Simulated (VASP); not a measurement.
# WSe3 (Pm-3m) in VASP: notebook

Runs on WSe3. Level: PBE. Tasks: single point, relaxation of cell and atoms.

Everything below comes from runs of VASP 6.6.1. Logs are shortened: lines on timing, memory, paths and dates and some standing lists are left out, and cuts for length are marked.

## 1. The cell of the first run

Symmetry: Pm-3m, No. 221, cubic system. The conventional cell has a = 4.943 Å, b = 4.943 Å, c = 4.943 Å, α = 90.00°, β = 90.00°, γ = 90.00°. Within 3.3 Å of W (site symmetry m-3m) lie 6 Se at 2.47 Å. Within 3.3 Å of Se (site symmetry 4/mmm) lie 2 W at 2.47 Å.

## 2. Single point, PBE

File INCAR:

```
SYSTEM = WSe3
PREC = Accurate
ENCUT = 520
EDIFF = 1E-6
ISMEAR = 0
SIGMA = 0.1
LREAL = .FALSE.
LASPH = .TRUE.
NELM = 60
ALGO = Normal
ISIF = 2
LWAVE = .FALSE.
LCHARG = .TRUE.
GGA = PE
LELF = .TRUE.
LVHAR = .TRUE.
NBANDS = 24
```

File KPOINTS:

```
Automatic mesh
0
G
  8 8 8
  0 0 0
```

File POSCAR:

```
WSe3
1.0
    4.9425027816      0.0000000000      0.0000000000
    0.0000000000      4.9425027816      0.0000000000
    0.0000000000      0.0000000000      4.9425027816
W Se
1 3
Direct
    0.0000000000      0.0000000000      0.0000000000
    0.0000000000      0.0000000000      0.5000000000
    0.0000000000      0.5000000000      0.0000000000
    0.5000000000      0.0000000000      0.0000000000
```

Potentials or basis: VASP PAW PBE potentials, release 64 (W_sv, Se).

On the command line:

```sh
$ cat potpaw_PBE.64/W_sv/POTCAR potpaw_PBE.64/Se/POTCAR > POTCAR
$ mpirun -np 1 vasp_std > vasp.out
```

OUTCAR:

```text
SYSTEM = WSe3
   PREC = Accurate
   ENCUT = 520
   EDIFF = 1E-6
   ISMEAR = 0
   LREAL = .FALSE.
   LASPH = .TRUE.
   NELM = 60
   ISIF = 2
   GGA = PE

 ion  position               nearest neighbor table
   1  0.000  0.000  0.000-   2 2.47   3 2.47   4 2.47   2 2.47   3 2.47   4 2.47
   2  0.000  0.000  0.500-   1 2.47   1 2.47
   3  0.000  0.500  0.000-   1 2.47   1 2.47
   4  0.500  0.000  0.000-   1 2.47   1 2.47

  LATTYP: Found a simple cubic cell.
 ALAT       =     4.9425027816

  Lattice vectors:

 A1 = (   4.9425027816,   0.0000000000,   0.0000000000)
 A2 = (   0.0000000000,   4.9425027816,   0.0000000000)
 A3 = (   0.0000000000,   0.0000000000,   4.9425027816)

Analysis of symmetry for initial positions (statically):
=====================================================================
 Subroutine PRICEL returns:
 Original cell was already a primitive cell.

 Routine SETGRP: Setting up the symmetry group for a
 simple cubic supercell.

 Subroutine GETGRP returns: Found 48 space group operations
 (whereof 48 operations were pure point group operations)
 out of a pool of 48 trial point group operations.

The static configuration has the point symmetry O_h .

Analysis of symmetry for dynamics (positions and initial velocities):
=====================================================================
 Subroutine PRICEL returns:
 Original cell was already a primitive cell.

 Routine SETGRP: Setting up the symmetry group for a
 simple cubic supercell.

 Subroutine GETGRP returns: Found 48 space group operations
 (whereof 48 operations were pure point group operations)
 out of a pool of 48 trial point group operations.

The dynamic configuration has the point symmetry O_h .

 Subroutine INISYM returns: Found 48 space group operations
 (whereof 48 operations are pure point group operations),
 and found     1 'primitive' translations

----------------------------------------------------------------------------------------

                                     Primitive cell

  volume of cell :     120.7371

  direct lattice vectors                    reciprocal lattice vectors
     4.942502782  0.000000000  0.000000000     0.202326644  0.000000000  0.000000000
     0.000000000  4.942502782  0.000000000     0.000000000  0.202326644  0.000000000
     0.000000000  0.000000000  4.942502782     0.000000000  0.000000000  0.202326644

  length of vectors
     4.942502782  4.942502782  4.942502782     0.202326644  0.202326644  0.202326644

  position of ions in fractional coordinates (direct lattice)
     0.000000000  0.000000000  0.000000000
     0.000000000  0.000000000  0.500000000
     0.000000000  0.500000000  0.000000000
     0.500000000  0.000000000  0.000000000

  ion indices of the primitive-cell ions
   primitive index   ion index
                 1           1
                 2           2
                 3           3
                 4           4

----------------------------------------------------------------------------------------

 KPOINTS: Automatic mesh

Automatic generation of k-mesh.
 Grid dimensions read from file:
 generate k-points for:    8    8    8

 Generating k-lattice:

  Cartesian coordinates                     Fractional coordinates (reciprocal lattice)
     0.025290830  0.000000000  0.000000000     0.125000000  0.000000000  0.000000000
     0.000000000  0.025290830  0.000000000     0.000000000  0.125000000  0.000000000
     0.000000000  0.000000000  0.025290830     0.000000000  0.000000000  0.125000000

  Length of vectors
     0.025290830  0.025290830  0.025290830

  Shift w.r.t. Gamma in fractional coordinates (k-lattice)
     0.000000000  0.000000000  0.000000000

 Subroutine IBZKPT returns following result:
 ===========================================

 Found     35 irreducible k-points:

 Following reciprocal coordinates:
            Coordinates               Weight
  0.000000  0.000000  0.000000      1.000000
  0.125000  0.000000  0.000000      6.000000
  0.250000  0.000000  0.000000      6.000000
  0.375000  0.000000  0.000000      6.000000
  0.500000  0.000000  0.000000      3.000000
  0.125000  0.125000  0.000000     12.000000
[... 16 lines left out ...]
  0.375000  0.375000  0.125000     24.000000
  0.500000  0.375000  0.125000     24.000000
 [... further k-points ...]
   k-points           NKPTS =     35   k-points in BZ     NKDIM =     35   number of bands    NBANDS=     24
   number of dos      NEDOS =    301   number of ions     NIONS =      4
   total plane-waves  NPLWV =  64000
   dimension x,y,z NGX =    40 NGY =   40 NGZ =   40
   dimension x,y,z NGXF=    80 NGYF=   80 NGZF=   80
   ions per type =               1   3
   NGX,Y,Z   is equivalent  to a cutoff of  13.45, 13.45, 13.45 a.u.
   NGXF,Y,Z  is equivalent  to a cutoff of  26.91, 26.91, 26.91 a.u.
 SYSTEM =  WSe3
   PREC   = accura    normal or accurate (medium, high low for compatibility)
   ISTART =      0    job   : 0-new  1-cont  2-samecut
   ICHARG =      2    charge: 1-file 2-atom 10-const
   ISPIN  =      1    spin polarized calculation?
   LNONCOLLINEAR =      F non collinear calculations
   LSORBIT =      F    spin-orbit coupling
   LASPH  =      T    aspherical Exc in radial PAW
   ENCUT  =  520.0 eV  38.22 Ry    6.18 a.u.   9.19  9.19  9.19*2*pi/ulx,y,z
   NELM   =     60;   NELMIN=  2; NELMDL= -5     # of ELM steps
   EDIFF  = 0.1E-05   stopping-criterion for ELM
   LREAL  =      F    real-space projection
   EDIFFG = 0.1E-04   stopping-criterion for IOM
   NSW    =      0    number of steps for IOM
   IBRION =     -1    ionic relax: 0-MD 1-quasi-New 2-CG
   NFREE  =      0    steps in history (QN), initial steepest desc. (CG)
   ISIF   =      2    stress and relaxation
   ISYM   =      2    0-nonsym 1-usesym 2-fastsym
   POTIM  = 0.5000    time-step for ionic-motion
   TEBEG  =    0.0;   TEEND  =   0.0 temperature during run
   PSTRESS=    0.0 pullay stress
   NELECT =      32.0000    total number of electrons
   NUPDOWN=      -1.0000    fix difference up-down
   EMIN   =  10.00;   EMAX   =-10.00  energy-range for DOS
   EFERMI =   0.00;   METHOD = LEGACY
   ISMEAR =     0;   SIGMA  =   0.10  broadening in eV -4-tet -1-fermi 0-gaus
   EFERMI_NEDOS =   21; number of points for ismear=-14 and -15
   IALGO  =     38    algorithm
   IMIX   =      4    mixing-type and parameters
     AMIX     =   0.40;   BMIX     =  1.00
     AMIX_MAG =   1.60;   BMIX_MAG =  1.00
  volume/ion in A,a.u.               =      30.18       203.69
  Fermi-wavevector in a.u.,A,eV,Ry     =   1.051585  1.987208 15.045757  1.105832
  Thomas-Fermi vector in A             =   2.186634
   LORBIT       =      0    0 simple, 1 ext, 2 COOP (PROOUT), +10 PAW based schemes
   GGA     = PE    functional components
   LHFCALC =     F    Hartree Fock is set to
   AEXX    =    0.0000 exact exchange contribution
   IVDW    =     0    specifies the selected vdW correction
   LEPSILON=     F    determine dielectric tensor
   LRPA    =     F    only Hartree local field effects (RPA)
 non-spin polarized calculation
 Gauss-broadening in eV      SIGMA  =   0.10
  energy-cutoff  :      520.00
  volume of cell :      120.74
 maximum number of plane-waves:      3294
 NGX is ok and might be reduce to    40

 number of electron      32.0000004 magnetization

 Free energy of the ion-electron system (eV)
  ---------------------------------------------------
  ext. energy  EPLUGINS =         0.00000000
  ---------------------------------------------------
  free energy    TOTEN  =       -22.63833400 eV

  energy without entropy =      -22.62801329  energy(sigma->0) =      -22.63317365

 E-fermi :   2.2461     XC(G=0):  -8.3649

 val. band max:        2.1647590458   @ k =   0.1250   0.0000   0.0000
 cond. band min:       2.2464074584   @ k =   0.1250   0.1250   0.0000
 fundamental gap:      0.0816484126
 Fermi energy:         2.2461007423

 k-point     1 :       0.0000    0.0000    0.0000
  band No.  band energies     occupation
      1     -72.9347      2.00000
      2     -37.1282      2.00000
      3     -37.1282      2.00000
      4     -37.1282      2.00000
      5     -11.8746      2.00000
      6     -10.4251      2.00000
[... 16 lines left out ...]
     23       7.0058      0.00000
     24       9.0556      0.00000

 k-point     2 :       0.1250    0.0000    0.0000
  band No.  band energies     occupation
      1     -72.9347      2.00000
      2     -37.1284      2.00000
      3     -37.1282      2.00000
      4     -37.1282      2.00000
      5     -11.8181      2.00000
      6     -10.4224      2.00000
[... 16 lines left out ...]
     23       7.3598      0.00000
     24       9.1381      0.00000

 k-point     3 :       0.2500    0.0000    0.0000
  band No.  band energies     occupation
      1     -72.9347      2.00000
      2     -37.1286      2.00000
      3     -37.1281      2.00000
      4     -37.1281      2.00000
      5     -11.6751      2.00000
      6     -10.4159      2.00000
[... 16 lines left out ...]
     23       8.3212      0.00000
     24       9.4476      0.00000

 k-point     4 :       0.3750    0.0000    0.0000
  band No.  band energies     occupation
      1     -72.9348      2.00000
      2     -37.1288      2.00000
      3     -37.1281      2.00000
      4     -37.1281      2.00000
      5     -11.5212      2.00000
      6     -10.4093      2.00000
[... 16 lines left out ...]
     23       8.9727      0.00000
     24      10.5480      0.00000

 k-point     5 :       0.5000    0.0000    0.0000
  band No.  band energies     occupation
      1     -72.9348      2.00000
      2     -37.1289      2.00000
      3     -37.1280      2.00000
      4     -37.1280      2.00000
      5     -11.4537      2.00000
      6     -10.4066      2.00000
[... 16 lines left out ...]
     23       8.9284      0.00000
     24      11.2750      0.00000

 k-point     6 :       0.1250    0.1250    0.0000
  band No.  band energies     occupation
      1     -72.9347      2.00000
      2     -37.1283      2.00000
      3     -37.1283      2.00000
      4     -37.1282      2.00000
      5     -11.7606      2.00000
      6     -10.4186      2.00000
[... 16 lines left out ...]
     23       7.6721      0.00000
     24       9.3131      0.00000
[... 379 lines left out ...]
 k-point    21 :       0.3750    0.2500    0.1250
  band No.  band energies     occupation
      1     -72.9348      2.00000
      2     -37.1287      2.00000
      3     -37.1284      2.00000
      4     -37.1281      2.00000
      5     -11.2251      2.00000
      6     -10.3835      2.00000
[... 16 lines left out ...]
     23       9.2783      0.00000
     24       9.9041      0.00000

 k-point    22 :       0.5000    0.2500    0.1250
  band No.  band energies     occupation
      1     -72.9348      2.00000
      2     -37.1288      2.00000
      3     -37.1283      2.00000
      4     -37.1280      2.00000
      5     -11.1503      2.00000
      6     -10.3793      2.00000
[... 16 lines left out ...]
     23       9.6292      0.00000
     24      10.1474      0.00000

 k-point    23 :       0.3750    0.3750    0.1250
  band No.  band energies     occupation
      1     -72.9348      2.00000
      2     -37.1286      2.00000
      3     -37.1286      2.00000
      4     -37.1280      2.00000
      5     -11.0444      2.00000
      6     -10.3657      2.00000
[... 16 lines left out ...]
     23       9.4344      0.00000
     24       9.9521      0.00000

 k-point    24 :       0.5000    0.3750    0.1250
  band No.  band energies     occupation
      1     -72.9349      2.00000
      2     -37.1287      2.00000
      3     -37.1286      2.00000
      4     -37.1279      2.00000
      5     -10.9654      2.00000
      6     -10.3578      2.00000
[... 16 lines left out ...]
     23      10.1096      0.00000
     24      10.2551      0.00000

 [... further k-points ...]

------------------------ aborting loop because EDIFF is reached ----------------------------------------

  FORCE on cell =-STRESS in cart. coord.  units (eV):
  Direction    XX          YY          ZZ          XY          YZ          ZX
  --------------------------------------------------------------------------------------
  -------------------------------------------------------------------------------------
  Total        0.0776772      0.0776772      0.0776772      0.0000000      0.0000000     -0.0000000
  in kB        1.0307743      1.0307743      1.0307743      0.0000000      0.0000000     -0.0000000
  external PRESSURE =       1.0307743 kB  Pullay stress =       0.0000000 kB

 VOLUME and BASIS-vectors are now :
 -----------------------------------------------------------------------------
  energy-cutoff  :      520.00
  volume of cell :      120.74
      direct lattice vectors                 reciprocal lattice vectors
     4.942502782  0.000000000  0.000000000     0.202326644  0.000000000  0.000000000
     0.000000000  4.942502782  0.000000000     0.000000000  0.202326644  0.000000000
     0.000000000  0.000000000  4.942502782     0.000000000  0.000000000  0.202326644

 POSITION                                       TOTAL-FORCE (eV/Angst)
 -----------------------------------------------------------------------------------
      0.00000      0.00000      0.00000         0.000000      0.000000      0.000000
      0.00000      0.00000      2.47125         0.000000      0.000000      0.000000
      0.00000      2.47125      0.00000         0.000000      0.000000      0.000000
      2.47125      0.00000      0.00000         0.000000      0.000000      0.000000
 -----------------------------------------------------------------------------------
    total drift:                               -0.000000     -0.000000     -0.000000

  FREE ENERGIE OF THE ION-ELECTRON SYSTEM (eV)
  ---------------------------------------------------
  free  energy   TOTEN  =       -22.6383340008 eV

  energy  without entropy=      -22.6280132949  energy(sigma->0) =      -22.63317365
```

Wall time 40 s (1 thread of Intel Xeon 6975P-C (Granite Rapids), shared host); peak memory 0.3 GiB.

Results:

- Free energy: -22.6383 eV
- Pressure: 0.1 GPa
- Band gap on the k mesh: zero (bands 16 and 17 overlap by 1.21 eV)

Caveat: spin-orbit coupling is left out, which moves the levels of the heavy elements.

(Continued in part 2 of 2.)

The gap in the log of VASP goes by the Fermi energy; the results here count the filled bands.